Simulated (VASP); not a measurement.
# MoS2 in VASP: single point with LDA

Aim: the single point of MoS2 with LDA.

Everything below comes from runs of VASP 6.6.1. Logs are shortened: lines on timing, memory, paths and dates and some standing lists are left out, and cuts for length are marked.

## 1. The cell of the first run

The cell holds a slab with vacuum, 12 atoms: a = 3.122 Å, b = 3.122 Å, c = 66.380 Å, α = 90.00°, β = 90.00°, γ = 120.00°.

## 2. Single point, LDA

INCAR

```
  PREC = Accurate
  ENCUT = 400
  EDIFF = 1E-6
  ISMEAR = 0
  SIGMA = 0.02
  LREAL = False
  LASPH = True
  NELM = 120
  ALGO = Normal
  ISIF = 2
  LWAVE = False
  LCHARG = True
  LDIPOL = True
  IDIPOL = 3
  DIPOL = 0.5 0.5 0.471
  GGA = CA
  LELF = True
  LVHAR = True
  LVACPOTAV = True
  NBANDS = 64
  GGA_COMPAT = False
  NELMDL = -8
```

KPOINTS

```
regular mesh
0
Gamma
  12 12 1
```

POSCAR

```
MoS2
1.0
    3.1217266960      0.0000000000      0.0000000000
   -1.5608633480      2.7034946224      0.0000000000
    0.0000000000      0.0000000000     66.3795984975
S Mo
8 4
Direct
    0.3333333333      0.6666666667      0.3115835341
    0.3333333333      0.6666666667      0.3583852163
    0.6666666667      0.3333333333      0.4024709521
    0.6666666667      0.3333333333      0.4493042571
    0.3333333333      0.6666666667      0.4934492381
    0.3333333333      0.6666666667      0.5402825431
    0.6666666667      0.3333333333      0.5843682789
    0.6666666667      0.3333333333      0.6311699611
    0.6666666667      0.3333333333      0.3349615530
    0.3333333333      0.6666666667      0.4258879593
    0.6666666667      0.3333333333      0.5168655359
    0.3333333333      0.6666666667      0.6077919422
```

Potentials or basis: VASP PAW LDA potentials, release 64 (S, Mo_sv).

Command:

```
> cat potpaw_LDA.64/S/POTCAR potpaw_LDA.64/Mo_sv/POTCAR > POTCAR
> mpirun -np 1 vasp_std > vasp.out
```

OUTCAR:

```text
PREC = Accurate
   ENCUT = 400
   EDIFF = 1E-6
   ISMEAR = 0
   LREAL = False
   LASPH = True
   NELM = 120
   ISIF = 2
   GGA = CA
   NELMDL = -8

 ion  position               nearest neighbor table
   1  0.333  0.667  0.312-   9 2.38   9 2.38   9 2.38
   2  0.333  0.667  0.358-   9 2.38   9 2.38   9 2.38
   3  0.667  0.333  0.402-  10 2.38  10 2.38  10 2.38
   4  0.667  0.333  0.449-  10 2.38  10 2.38  10 2.38
   5  0.333  0.667  0.493-  11 2.38  11 2.38  11 2.38
   6  0.333  0.667  0.540-  11 2.38  11 2.38  11 2.38
   7  0.667  0.333  0.584-  12 2.38  12 2.38  12 2.38
   8  0.667  0.333  0.631-  12 2.38  12 2.38  12 2.38
   9  0.667  0.333  0.335-   1 2.38   1 2.38   1 2.38   2 2.38   2 2.38   2 2.38
  10  0.333  0.667  0.426-   4 2.38   4 2.38   4 2.38   3 2.38   3 2.38   3 2.38
  11  0.667  0.333  0.517-   5 2.38   5 2.38   5 2.38   6 2.38   6 2.38   6 2.38
  12  0.333  0.667  0.608-   8 2.38   8 2.38   8 2.38   7 2.38   7 2.38   7 2.38

  LATTYP: Found a hexagonal cell.
 ALAT       =     3.1217266960
 C/A-ratio  =    21.2637443831

  Lattice vectors:

 A1 = (   3.1217266960,   0.0000000000,   0.0000000000)
 A2 = (  -1.5608633480,   2.7034946224,   0.0000000000)
 A3 = (   0.0000000000,   0.0000000000,  66.3795984975)

Analysis of symmetry for initial positions (statically):
=====================================================================
 Subroutine PRICEL returns:
 Original cell was already a primitive cell.

 Routine SETGRP: Setting up the symmetry group for a
 hexagonal supercell.

 Subroutine GETGRP returns: Found 12 space group operations
 (whereof  6 operations were pure point group operations)
 out of a pool of 24 trial point group operations.

The static configuration has the point symmetry C_3v.
 The point group associated with its full space group is D_3d.

Analysis of symmetry for dynamics (positions and initial velocities):
=====================================================================
 Subroutine PRICEL returns:
 Original cell was already a primitive cell.

 Routine SETGRP: Setting up the symmetry group for a
 hexagonal supercell.

 Subroutine GETGRP returns: Found 12 space group operations
 (whereof  6 operations were pure point group operations)
 out of a pool of 24 trial point group operations.

The dynamic configuration has the point symmetry C_3v.
 The point group associated with its full space group is D_3d.

 Subroutine INISYM returns: Found 12 space group operations
 (whereof  6 operations are pure point group operations),
 and found     1 'primitive' translations

[... 129 lines left out ...]
  volume/ion in A,a.u.               =      46.68       315.04
  Fermi-wavevector in a.u.,A,eV,Ry     =   0.933901  1.764817 11.866613  0.872171
  Thomas-Fermi vector in A             =   2.060651
   LORBIT       =      0    0 simple, 1 ext, 2 COOP (PROOUT), +10 PAW based schemes
   GGA     = CA    functional components
   LHFCALC =     F    Hartree Fock is set to
   AEXX    =    0.0000 exact exchange contribution
   IVDW    =     0    specifies the selected vdW correction
   LEPSILON=     F    determine dielectric tensor
   LRPA    =     F    only Hartree local field effects (RPA)
 non-spin polarized calculation
 Gauss-broadening in eV      SIGMA  =   0.02
  energy-cutoff  :      400.00
  volume of cell :      560.22
 maximum number of plane-waves:     10243
   NGX = 11   NGY = 11   NGZ =217

 number of electron     104.0000011 magnetization

 dipolmoment           0.000000      0.000000      0.000004 electrons x Angstroem

 Free energy of the ion-electron system (eV)
  ---------------------------------------------------
  ext. energy  EPLUGINS =         0.00000000
  ---------------------------------------------------
  free energy    TOTEN  =       -97.79865806 eV

  energy without entropy =      -97.79865806  energy(sigma->0) =      -97.79865806

 E-fermi :  -0.2697     XC(G=0):  -4.3254

 val. band max:       -0.5569974126   @ k =   0.0000   0.0000   0.0000
 cond. band min:       0.3259330000   @ k =   0.1667   0.1667   0.0000
 fundamental gap:      0.8829304126
 Fermi energy:        -0.2697020161

 k-point     1 :       0.0000    0.0000    0.0000
  band No.  band energies     occupation
      1     -61.6682      2.00000
      2     -61.6682      2.00000
      3     -61.6642      2.00000
      4     -61.6642      2.00000
      5     -36.0645      2.00000
      6     -36.0643      2.00000
[... 1262 lines left out ...]
     63       2.4948      0.00000
     64       2.4949      0.00000

------------------------ aborting loop because EDIFF is reached ----------------------------------------

 vacuum level on the upper side and lower side of the slab       (xc-potential included)        -0.113        -0.114

  FORCE on cell =-STRESS in cart. coord.  units (eV):
  Direction    XX          YY          ZZ          XY          YZ          ZX
  --------------------------------------------------------------------------------------
  -------------------------------------------------------------------------------------
  Total       -0.0986780     -0.0986780     -0.1608240     -0.0000000     -0.0000000      0.0000000
  in kB       -0.2822124     -0.2822124     -0.4599454     -0.0000000     -0.0000000      0.0000000
  external PRESSURE =      -0.3414567 kB  Pullay stress =       0.0000000 kB

 VOLUME and BASIS-vectors are now :
 -----------------------------------------------------------------------------
  energy-cutoff  :      400.00
  volume of cell :      560.22
      direct lattice vectors                 reciprocal lattice vectors
     3.121726696  0.000000000  0.000000000     0.320335538  0.184945809  0.000000000
    -1.560863348  2.703494622  0.000000000     0.000000000  0.369891618  0.000000000
     0.000000000  0.000000000 66.379598497     0.000000000  0.000000000  0.015064870

 POSITION                                       TOTAL-FORCE (eV/Angst)
 -----------------------------------------------------------------------------------
     -0.00000      1.80233     20.68279        -0.000000     -0.000000     -0.015875
     -0.00000      1.80233     23.78947        -0.000000     -0.000000      0.014782
      1.56086      0.90116     26.71586         0.000000     -0.000000     -0.014736
      1.56086      0.90116     29.82464         0.000000      0.000000      0.015442
     -0.00000      1.80233     32.75496        -0.000000     -0.000000     -0.015442
     -0.00000      1.80233     35.86374        -0.000000     -0.000000      0.014736
      1.56086      0.90116     38.79013         0.000000     -0.000000     -0.014782
      1.56086      0.90116     41.89681         0.000000      0.000000      0.015875
      1.56086      0.90116     22.23461        -0.000000     -0.000000     -0.000266
     -0.00000      1.80233     28.27027         0.000000      0.000000     -0.000630
      1.56086      0.90116     34.30933        -0.000000     -0.000000      0.000630
     -0.00000      1.80233     40.34499        -0.000000     -0.000000      0.000266
 -----------------------------------------------------------------------------------
    total drift:                                0.000000     -0.000000      0.000188

  FREE ENERGIE OF THE ION-ELECTRON SYSTEM (eV)
  ---------------------------------------------------
  free  energy   TOTEN  =       -97.7986580644 eV

  energy  without entropy=      -97.7986580644  energy(sigma->0) =      -97.79865806

 vacuum level on the upper side and lower side of the slab         4.897         4.897
```

OSZICAR:

```text
N       E                     dE             d eps       ncg     rms          rms(c)
DAV:   1     0.817967061033E+03    0.81797E+03   -0.48817E+04  3120   0.110E+03
DAV:   2    -0.334964336791E+02   -0.85146E+03   -0.83206E+03  3032   0.310E+02
DAV:   3    -0.100499582445E+03   -0.67003E+02   -0.65759E+02  2800   0.798E+01
[... 22 lines left out ...]
DAV:  26    -0.977986501217E+02   -0.12415E-04   -0.36896E-07  1744   0.877E-04    0.726E-04
DAV:  27    -0.977986543050E+02   -0.41833E-05   -0.79226E-08  1568   0.679E-04    0.348E-04
DAV:  28    -0.977986562738E+02   -0.19688E-05   -0.27442E-08  1448   0.404E-04    0.192E-04
DAV:  29    -0.977986574459E+02   -0.11721E-05   -0.18776E-08  1488   0.268E-04    0.242E-04
DAV:  30    -0.977986580644E+02   -0.61847E-06   -0.76717E-09  1432   0.215E-04
   1 F= -.97798658E+02 E0= -.97798658E+02  d E =-.190063E-93
```

It took 34 min on 1 thread of Intel Xeon 8259CL, shared host; peak memory 0.55 GiB.

Results:

* Free energy: -97.7987 eV
* Largest force: 0.016 eV/Å
* Band gap on the k mesh: 0.88 eV (least direct gap 1.79 eV)
* Ionisation potential of the upper face: 5.45 eV

Forces in eV/Å, atoms in the order of the input:
```
S    0.000  0.000 -0.016
S    0.000  0.000  0.015
S    0.000  0.000 -0.015
S    0.000  0.000  0.015
S    0.000  0.000 -0.015
S    0.000  0.000  0.015
S    0.000  0.000 -0.015
S    0.000  0.000  0.016
Mo   0.000  0.000  0.000
Mo   0.000  0.000 -0.001
Mo   0.000  0.000  0.001
Mo   0.000  0.000  0.000
```
